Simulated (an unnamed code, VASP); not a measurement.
**Two plane-wave programs on Mo2W**

```xyz
3
Lattice="0.0000 2.2422 6.7189 1.5849 0.0000 6.7189 1.5849 2.2422 0.0000" Properties=species:S:1:pos:R:3 pbc="T T T"
Mo    1.5849    2.2422    8.9618
Mo    1.5849    2.2422    4.4759
W     0.0000    0.0000    0.0000
```

Alike in both runs: functional PBE; k mesh 14 × 14 × 14; occupations gaussian, width 0.1 eV; no spin polarisation.

The unnamed code relaxed the structure, and its values are those at the end. VASP's run is a single point on that final structure, the one shown.

```csv
,VASP,unnamed code
version,VASP 6.6.1,unnamed code
potentials or method,"VASP PAW PBE potentials, release 64 (Mo_sv, W_sv)","scalar-relativistic, plane waves, PAW"
plane-wave cutoff (eV),500,420
valence electrons in the cell,42,42
```

The unnamed code gave:

| Item | Value |
| --- | --- |
| gap on the k mesh at the Fermi level (eV) | none |
| pressure (GPa) | 0.0 |

**Question.** Estimate VASP's values.

**Answer.** gap on the k mesh at the Fermi level (eV): none; pressure (GPa): 0.5.

A gap of «none» marks a metal or a gap that the smearing closes. With one functional, cell and mesh, what is left measures potentials, basis and numerics.

Spin-orbit coupling is off throughout.

Time and hardware:

|  | unnamed code | VASP |
| --- | --- | --- |
| wall time | 5.7 min | not given |
| run on | 1 thread | 1 core |
| processor | Intel Xeon at 2.5 GHz (Skylake/Cascade Lake) | virtual AMD Turin |
| launch command | `dft run input.yaml --threads 1 --pin off --max-ram 2560MiB --backend cpu --events-out ev --progress --plain --runs-dir out` | `mpirun -np 1 vasp_std > vasp.out` |

Each run was timed once on a shared host, so it is rough. The unnamed code's time covers its whole relaxation, of 7 steps. The unnamed code was a development build.
